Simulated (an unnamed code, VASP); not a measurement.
**Two plane-wave programs on C3BrN**

```xyz
5
Lattice="4.5218 0.0000 0.0000 0.0000 4.5218 0.0000 0.0000 0.0000 4.5218" Properties=species:S:1:pos:R:3 pbc="T T T"
C     0.0000    2.2609    2.2609
C     2.2609    0.0000    2.2609
C     2.2609    2.2609    0.0000
Br    0.0000    0.0000    0.0000
N     2.2609    2.2609    2.2609
```

Alike in both runs: task relaxation of cell and atoms; functional PBE; k mesh 4 × 4 × 4; occupations gaussian, width 0.1 eV; collinear spin.

|  | VASP | unnamed code |
| --- | --- | --- |
| version | VASP 6.6.1 | unnamed code |
| potentials or method | VASP PAW PBE potentials, release 64 (C, Br, N), cutoff 600 eV | scalar-relativistic, plane waves, PAW |
| valence electrons in the cell | 24 | 24 |

The unnamed code gave:

```
gap on the k mesh at the Fermi level, each at its own relaxed structure (eV) : none
net moment per atom (μB)                                                     : 0.28
size of the moment on the site where the two differ most (μB)                : 0.22
relaxed volume (Å³/atom)                                                     : 9.89
relaxed length of the cell vector where the two differ most in proportion (Å)              : 3.670
```

Task: What did VASP give for the same quantities?

Result: gap on the k mesh at the Fermi level, each at its own relaxed structure (eV): none; net moment per atom (μB): 0.28; size of the moment on the site where the two differ most (μB): 0.20; relaxed volume (Å³/atom): 9.87; relaxed length of the cell vector where the two differ most in proportion (Å): 3.668.

Site moments also hang on the region over which each program counts them. A gap of «none» marks a metal or a gap that the smearing closes.

Noted on VASP's run: the volume moved by over 15 %.

How long it took:

|  | VASP | unnamed code |
| --- | --- | --- |
| wall time | not given | 14 s |
| run on | 1 core | 1 thread |
| processor | virtual AMD Turin | Intel Xeon 6975P-C (Granite Rapids) |
| launch command | `mpirun -np 1 vasp_std > vasp.out` | `dft run input.yaml --threads 1 --pin off --max-ram 2560MiB --backend cpu --events-out ev --progress --plain --runs-dir out` |

Each run was timed once on a shared host, so it is rough. The unnamed code's time covers its whole relaxation, of 8 steps. The unnamed code was a development build. These times show the scale of the cost.
